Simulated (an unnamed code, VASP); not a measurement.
## One calculation of GaAs, two programs

```
Ga As
1.0
     0.00000    2.81891    2.87196
     2.81891    0.00000    2.87196
     2.81891    2.81891    0.00000
Ga As
1 1
Direct
  0.00000 0.00000 0.00000
  0.25000 0.25000 0.25000
```

Change from the starting cell: strained cell.

Alike in both runs: functional PBEsol; k mesh 10 × 10 × 10; occupations gaussian, width 0.02 eV; no spin polarisation.

The unnamed code relaxed the structure, and its values are those at the end. VASP's run is a single point on that final structure, the one shown.

|  | VASP | unnamed code |
| --- | --- | --- |
| version | VASP 6.6.1 | unnamed code |
| potentials or method | VASP PAW PBE potentials, release 64 (Ga_d, As) | scalar-relativistic, plane waves, PAW |
| plane-wave cutoff (eV) | 500 | 420 |
| valence electrons in the cell | 18 | 28 |

```tsv
	VASP	unnamed code	unnamed code less VASP
gap on the k mesh at the Fermi level (eV)	0.34	0.33	-0.013
least direct gap on the mesh (eV)	0.34	0.33	-0.013
pressure (GPa)	-0.4	-0.5	-0.15
```

VASP's potentials were made for PBE, not for PBEsol. VASP's potentials hold 18 valence electrons a cell and the unnamed code's 28, so a difference there can come from the potentials and not from the codes. The unnamed code's warnings: stress scf threshold loose.

Cost of the runs:

|  | unnamed code | VASP |
| --- | --- | --- |
| wall time | 1.1 s | not given |
| run on | 4 threads | 1 core |
| processor | AMD EPYC 9R45 (Zen 5) | Intel Xeon 8259CL |
| launch command | `dft run input.yaml --threads 4 --pin off --max-ram 8192MiB --backend cpu --events-out ev --progress --plain --runs-dir out` | `mpirun -np 1 vasp_std > vasp.out` |

Each time is that of a single run on a shared host, so it is rough. The unnamed code's time covers its whole relaxation. The unnamed code was a development build. These times show the scale of the cost.
